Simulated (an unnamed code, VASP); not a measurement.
**One calculation of Sb, two programs**

```
Sb
1.0
    -3.02396    3.02396    1.59057
     3.02396   -3.02396    1.59057
     3.02396    3.02396   -1.59057
Sb
2
Direct
  0.00000 0.00000 0.00000
  0.75000 0.25000 0.50000
```

Alike in both runs: functional r2SCAN; k mesh 18 × 18 × 18; occupations gaussian, width 0.1 eV; no spin polarisation.

The unnamed code relaxed the structure, and its values are those at the end. VASP's run is a single point on that final structure, the one shown.

```csv
,VASP,unnamed code
version,VASP 6.6.1,unnamed code
potentials or method,"VASP PAW PBE potentials, release 64 (Sb)","scalar-relativistic, plane waves, PAW"
plane-wave cutoff (eV),520,500
valence electrons in the cell,10,30
```

|  | VASP | unnamed code | unnamed code less VASP |
| --- | --- | --- | --- |
| gap on the k mesh at the Fermi level (eV) | none | none | - |
| pressure (GPa) | 0.0 | 0.0 | 0.00 |

VASP's potentials were made for PBE, not for r2SCAN. A gap of «none» marks a metal or a gap that the smearing closes. VASP's potentials hold 10 valence electrons a cell and the unnamed code's 30, so a difference there can come from the potentials and not from the codes.

Neither program's run includes spin-orbit coupling.
